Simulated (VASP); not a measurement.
# CoSi (P2_13) in VASP: further runs, part 2 of 3

VASP 6.6.1.

## (3) Single point, PBEsol

This run uses another cell than the first one, of 10.93 Å³/atom.

File INCAR:

```
SYSTEM = CoSi
  ALGO = Normal
  EDIFF = 1E-6
  ENCUT = 520
  GGA = PS
  ISIF = 2
  ISMEAR = 0
  LASPH = .True.
  LCHARG = .False.
  LREAL = .False.
  LWAVE = .False.
  NBANDS = 36
  NELM = 80
  PREC = Accurate
  SIGMA = 0.1
```

File KPOINTS:

```
k-points
0
Gamma
  8 8 8
  0 0 0
```

File POSCAR:

```
CoSi
1.0
    4.4380000000      0.0000000000      0.0000000000
    0.0000000000      4.4380000000      0.0000000000
    0.0000000000      0.0000000000      4.4380000000
Co Si
4 4
Direct
    0.1400000000      0.1400000000      0.1400000000
    0.3600000000      0.8600000000      0.6400000000
    0.6400000000      0.3600000000      0.8600000000
    0.8600000000      0.6400000000      0.3600000000
    0.8430000000      0.8430000000      0.8430000000
    0.6570000000      0.1570000000      0.3430000000
    0.3430000000      0.6570000000      0.1570000000
    0.1570000000      0.3430000000      0.6570000000
```

Potentials or basis: VASP PAW PBE potentials, release 64 (Co, Si).

Launch:

```
$ cat potpaw_PBE.64/Co/POTCAR potpaw_PBE.64/Si/POTCAR > POTCAR
$ mpirun -np 1 vasp_std > vasp.out
```

OUTCAR:

```text
SYSTEM = CoSi
   EDIFF = 1E-6
   ENCUT = 520
   GGA = PS
   ISIF = 2
   ISMEAR = 0
   LASPH = .True.
   LREAL = .False.
   NELM = 80
   PREC = Accurate

 ion  position               nearest neighbor table
   1  0.140  0.140  0.140-   5 2.28   6 2.33   7 2.33   8 2.33   7 2.47   8 2.47   6 2.47   2 2.72
                             4 2.72   2 2.72   4 2.72   3 2.72   3 2.72
   2  0.360  0.860  0.640-   6 2.28   5 2.33   7 2.33   8 2.33   7 2.47   8 2.47   5 2.47   1 2.72
                             3 2.72   1 2.72   3 2.72   4 2.72   4 2.72
   3  0.640  0.360  0.860-   7 2.28   6 2.33   5 2.33   8 2.33   8 2.47   6 2.47   5 2.47   4 2.72
                             2 2.72   2 2.72   4 2.72   1 2.72   1 2.72
   4  0.860  0.640  0.360-   8 2.28   6 2.33   7 2.33   5 2.33   6 2.47   5 2.47   7 2.47   3 2.72
[... 1161 lines left out ...]
  external PRESSURE =     -69.9509388 kB  Pullay stress =       0.0000000 kB

 VOLUME and BASIS-vectors are now :
 -----------------------------------------------------------------------------
  energy-cutoff  :      520.00
  volume of cell :       87.41
      direct lattice vectors                 reciprocal lattice vectors
     4.438000000  0.000000000  0.000000000     0.225326724  0.000000000  0.000000000
     0.000000000  4.438000000  0.000000000     0.000000000  0.225326724  0.000000000
     0.000000000  0.000000000  4.438000000     0.000000000  0.000000000  0.225326724

 POSITION                                       TOTAL-FORCE (eV/Angst)
 -----------------------------------------------------------------------------------
      0.62132      0.62132      0.62132         0.140264      0.140264      0.140264
      1.59768      3.81668      2.84032        -0.140264     -0.140264      0.140264
      2.84032      1.59768      3.81668         0.140264     -0.140264     -0.140264
      3.81668      2.84032      1.59768        -0.140264      0.140264     -0.140264
      3.74123      3.74123      3.74123        -0.038077     -0.038077     -0.038077
      2.91577      0.69677      1.52223         0.038077      0.038077     -0.038077
      1.52223      2.91577      0.69677        -0.038077      0.038077      0.038077
      0.69677      1.52223      2.91577         0.038077     -0.038077      0.038077
 -----------------------------------------------------------------------------------
    total drift:                               -0.000000      0.000000      0.000000

  FREE ENERGIE OF THE ION-ELECTRON SYSTEM (eV)
  ---------------------------------------------------
  free  energy   TOTEN  =       -59.7359159523 eV

  energy  without entropy=      -59.7287406930  energy(sigma->0) =      -59.73232832
```

OSZICAR:

```text
N       E                     dE             d eps       ncg     rms          rms(c)
DAV:   1     0.349409316549E+03    0.34941E+03   -0.22020E+04  3240   0.166E+03
DAV:   2    -0.368451660245E+02   -0.38625E+03   -0.36875E+03  3240   0.361E+02
DAV:   3    -0.651109787695E+02   -0.28266E+02   -0.26924E+02  3532   0.118E+02
DAV:   4    -0.662776118295E+02   -0.11666E+01   -0.11532E+01  4216   0.217E+01
DAV:   5    -0.663188986022E+02   -0.41287E-01   -0.41233E-01  4204   0.391E+00    0.287E+01
DAV:   6    -0.726416798621E+02   -0.63228E+01   -0.12050E+02  4240   0.139E+02    0.284E+01
DAV:   7    -0.596819971918E+02    0.12960E+02   -0.51275E+01  3744   0.101E+02    0.736E+00
DAV:   8    -0.598416194850E+02   -0.15962E+00   -0.43946E+00  3620   0.106E+01    0.291E+00
DAV:   9    -0.597418826603E+02    0.99737E-01   -0.25674E-01  4640   0.609E+00    0.943E-01
DAV:  10    -0.597371446664E+02    0.47380E-02   -0.17718E-02  3752   0.851E-01    0.312E-01
DAV:  11    -0.597359712559E+02    0.11734E-02   -0.22601E-03  5224   0.511E-01    0.107E-01
DAV:  12    -0.597359187040E+02    0.52552E-04   -0.20889E-04  4516   0.133E-01    0.367E-02
DAV:  13    -0.597359183305E+02    0.37350E-06   -0.46818E-05  4920   0.394E-02    0.232E-02
DAV:  14    -0.597359159097E+02    0.24207E-05   -0.10150E-05  4144   0.252E-02    0.250E-03
DAV:  15    -0.597359159523E+02   -0.42538E-07   -0.49129E-07  1864   0.621E-03
   1 F= -.59735916E+02 E0= -.59732328E+02  d E =-.717526E-02
```

stdout:

```text
POSCAR found type information on POSCAR CoSi
 POSCAR found :  2 types and       8 ions
 scaLAPACK will be used
 -----------------------------------------------------------------------------
|                                                                             |
|                                                                             |
|     You enforced a specific xc type in the INCAR file but a different       |
|     I HOPE YOU KNOW WHAT YOU ARE DOING!                                     |
|                                                                             |
 -----------------------------------------------------------------------------

 LDA part: xc-table for (Slater+PW92), standard interpolation
 POSCAR, INCAR and KPOINTS ok, starting setup
 FFT: planning ... GRIDC
 FFT: planning ... GRID_SOFT
 FFT: planning ... GRID
 WAVECAR not read
 entering main loop
```

Run time: 91 s. Hardware: 1 thread of Intel Xeon Platinum 8488C (Sapphire Rapids), shared host; peak memory 0.26 GiB.

What came out:

- Free energy: -59.7359 eV
- Pressure: -7.0 GPa
- Largest force: 0.243 eV/Å
- Band gap on the k mesh: zero (bands 26 and 27 overlap by 0.20 eV)

Forces on the atoms (eV/Å):
```
Co   0.140  0.140  0.140
Co  -0.140 -0.140  0.140
Co   0.140 -0.140 -0.140
Co  -0.140  0.140 -0.140
Si  -0.038 -0.038 -0.038
Si   0.038  0.038 -0.038
Si  -0.038  0.038  0.038
Si   0.038 -0.038  0.038
```

Caveat: the cell stands under tension; the PAW data sets were made with another functional, which shifts forces and pressure a little; the run has no spin polarisation.

## (4) Single point, PBEsol

This run uses another cell than the first one, of 10.93 Å³/atom.

File INCAR:

```
SYSTEM = CoSi
PREC = Accurate
ENCUT = 520
EDIFF = 1E-6
ISMEAR = 0
SIGMA = 0.1
LREAL = .FALSE.
LASPH = .TRUE.
NELM = 100
ALGO = Normal
ISIF = 2
LWAVE = .FALSE.
LCHARG = .FALSE.
GGA = PS
NBANDS = 36
```

File KPOINTS:

```
regular mesh
0
G
  8 8 8
  0 0 0
```

File POSCAR:

```
CoSi
1.0
    4.4380000000      0.0000000000      0.0000000000
    0.0000000000      4.4380000000      0.0000000000
    0.0000000000      0.0000000000      4.4380000000
Co Si
4 4
Direct
    0.1442469343      0.1442469343      0.1442469343
    0.3557530657      0.8557530657      0.6442469343
    0.6442469343      0.3557530657      0.8557530657
    0.8557530657      0.6442469343      0.3557530657
    0.8427175132      0.8427175132      0.8427175132
    0.6572824868      0.1572824868      0.3427175132
    0.3427175132      0.6572824868      0.1572824868
    0.1572824868      0.3427175132      0.6572824868
```

Potentials or basis: VASP PAW PBE potentials, release 64 (Co, Si).

Launch:

```
$ cat potpaw_PBE.64/Co/POTCAR potpaw_PBE.64/Si/POTCAR > POTCAR
$ mpirun -np 1 vasp_std > vasp.out
```

OUTCAR:

```text
SYSTEM = CoSi
   PREC = Accurate
   ENCUT = 520
   EDIFF = 1E-6
   ISMEAR = 0
   LREAL = .FALSE.
   LASPH = .TRUE.
   NELM = 100
   ISIF = 2
   GGA = PS

 ion  position               nearest neighbor table
   1  0.144  0.144  0.144-   5 2.32   6 2.33   7 2.33   8 2.33   7 2.44   8 2.44   6 2.44   3 2.73
                             4 2.73   2 2.73   2 2.73   4 2.73   3 2.73
   2  0.356  0.856  0.644-   6 2.32   5 2.33   7 2.33   8 2.33   7 2.44   8 2.44   5 2.44   1 2.73
                             1 2.73   3 2.73   3 2.73   4 2.73   4 2.73
   3  0.644  0.356  0.856-   7 2.32   6 2.33   5 2.33   8 2.33   8 2.44   6 2.44   5 2.44   1 2.73
                             4 2.73   2 2.73   2 2.73   4 2.73   1 2.73
   4  0.856  0.644  0.356-   8 2.32   6 2.33   7 2.33   5 2.33   6 2.44   5 2.44   7 2.44   1 2.73
[... 1161 lines left out ...]
  external PRESSURE =     -76.9219401 kB  Pullay stress =       0.0000000 kB

 VOLUME and BASIS-vectors are now :
 -----------------------------------------------------------------------------
  energy-cutoff  :      520.00
  volume of cell :       87.41
      direct lattice vectors                 reciprocal lattice vectors
     4.438000000  0.000000000  0.000000000     0.225326724  0.000000000  0.000000000
     0.000000000  4.438000000  0.000000000     0.000000000  0.225326724  0.000000000
     0.000000000  0.000000000  4.438000000     0.000000000  0.000000000  0.225326724

 POSITION                                       TOTAL-FORCE (eV/Angst)
 -----------------------------------------------------------------------------------
      0.64017      0.64017      0.64017         0.005279      0.005279      0.005279
      1.57883      3.79783      2.85917        -0.005279     -0.005279      0.005279
      2.85917      1.57883      3.79783         0.005279     -0.005279     -0.005279
      3.79783      2.85917      1.57883        -0.005279      0.005279     -0.005279
      3.73998      3.73998      3.73998         0.004789      0.004789      0.004789
      2.91702      0.69802      1.52098        -0.004789     -0.004789      0.004789
      1.52098      2.91702      0.69802         0.004789     -0.004789     -0.004789
      0.69802      1.52098      2.91702        -0.004789      0.004789     -0.004789
 -----------------------------------------------------------------------------------
    total drift:                               -0.000000      0.000000      0.000000

  FREE ENERGIE OF THE ION-ELECTRON SYSTEM (eV)
  ---------------------------------------------------
  free  energy   TOTEN  =       -59.7526050073 eV

  energy  without entropy=      -59.7456324355  energy(sigma->0) =      -59.74911872
```

stdout:

```text
POSCAR found type information on POSCAR CoSi
 POSCAR found :  2 types and       8 ions
 scaLAPACK will be used
 -----------------------------------------------------------------------------
|                                                                             |
|                                                                             |
|     You enforced a specific xc type in the INCAR file but a different       |
|     I HOPE YOU KNOW WHAT YOU ARE DOING!                                     |
|                                                                             |
 -----------------------------------------------------------------------------

 LDA part: xc-table for (Slater+PW92), standard interpolation
 POSCAR, INCAR and KPOINTS ok, starting setup
 FFT: planning ... GRIDC
 FFT: planning ... GRID_SOFT
 FFT: planning ... GRID
 WAVECAR not read
 entering main loop
```

Run time: 86 s. Hardware: 1 thread of Intel Xeon Platinum 8488C (Sapphire Rapids), shared host; peak memory 0.26 GiB.

Results:

```yaml
Free_energy: -59.7526 eV
Pressure: -7.7 GPa
Largest_force: 0.009 eV/Å
Band_gap_on_the_k_mesh: zero (bands 26 and 27 overlap by 0.21 eV)
```

Forces in eV/Å, atoms in the order of the input:
```
Co   0.005  0.005  0.005
Co  -0.005 -0.005  0.005
Co   0.005 -0.005 -0.005
Co  -0.005  0.005 -0.005
Si   0.005  0.005  0.005
Si  -0.005 -0.005  0.005
Si   0.005 -0.005 -0.005
Si  -0.005  0.005 -0.005
```

Caveat: the cell stands under tension; the PAW data sets were made with another functional, which shifts forces and pressure a little; the run has no spin polarisation. Spin polarisation is off, so any magnetic state and its effect on volume and gap are missing.

(Part 2 of 3 ends here.)
